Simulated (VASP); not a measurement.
# BN: vibrations by perturbation theory with LDA

Crystal: BN.

```
CELL_PARAMETERS angstrom
2.50804 0.00000 0.00000
-1.24671 2.17623 0.00000
-0.63067 -1.08812 3.02254
ATOMIC_POSITIONS crystal
B 0.97964 0.98350 0.00181
N 0.66851 0.33238 0.98500
```

```
Program                : VASP 6.6.1
Task                   : vibrations by perturbation theory
Functional             : LDA
Potentials or basis    : VASP PAW LDA potentials, release 64 (B, N)
Cutoff                 : 520 eV
k mesh                 : 8 × 8 × 6
Occupations            : gaussian, width 0.01 eV
Spin                   : no spin polarisation
Dipole correction      : no
Further INCAR settings : ALGO = Normal; EDIFF = 1e-08; NBANDS = 11; IBRION = 8; NSW = 1
```

```json
{
 "Highest phonon frequency at Γ, LO-TO splitting left out": "1472 cm⁻¹"
}
```

Phonon frequencies in cm⁻¹ (negative: imaginary):
| q point | frequencies |
| --- | --- |
| (0.000, 0.000, 0.000) | 0 0 0 735 1182 1472 |

It took 83 s on 1 thread of Intel(R) Xeon(R) 6975P-C (Granite Rapids) (shared host), peak memory 0.18 GiB.

Caveat: the k points lie up to 0.38 Å⁻¹ apart; the cell stands under pressure or tension, which shifts response properties.
